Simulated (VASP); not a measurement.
**Lu3F2: single point with PBE**

Crystal: Lu3F2.

```
Lu F
1.0
     5.89137    0.00000    0.00000
     0.00000    5.89137    0.00000
     0.00000    0.00000    5.89137
Lu F
6 4
Direct
  0.00000 0.50000 0.50000
  0.00000 0.50000 0.00000
  0.50000 0.00000 0.50000
  0.00000 0.00000 0.50000
  0.50000 0.00000 0.00000
  0.50000 0.50000 0.00000
  0.25000 0.25000 0.25000
  0.25000 0.75000 0.75000
  0.75000 0.75000 0.25000
  0.75000 0.25000 0.75000
```

The cell was generated, and may not be a known phase.

```yaml
Program: VASP 6.6.1
Task: single point
Functional: PBE
Potentials_or_basis: VASP PAW PBE potentials, release 64 (Lu, F)
Cutoff: 520 eV
k_mesh: 4 × 4 × 4
Occupations: gaussian, width 0.1 eV
Spin: no spin polarisation
```

The pressure is 5.7 GPa and the band gap on the k mesh is zero (bands 89 and 90 overlap by 1.15 eV).

Levels at points of the mesh, in eV from the Fermi level:
```
           k point  band 88  band 89  band 90  band 91  band 92  band 93
(0.00, 0.00, 0.00)    -1.00    -0.52    -0.52    -0.27     0.02     0.33
(0.50, 0.00, 0.00)    -0.71    -0.57    -0.57     0.59     0.59     1.60
(0.50, 0.50, 0.00)    -0.27     0.58     0.58     1.29     1.29     1.38
(0.50, 0.50, 0.50)     0.35     0.35     1.00     1.16     1.16     1.16
```

It took 2.5 min on 1 thread of Intel(R) Xeon(R) 6975P-C (Granite Rapids) (shared host), peak memory 0.39 GiB.

Caveat: the cell stands under pressure; spin-orbit coupling is left out, which moves the levels of the heavy elements.
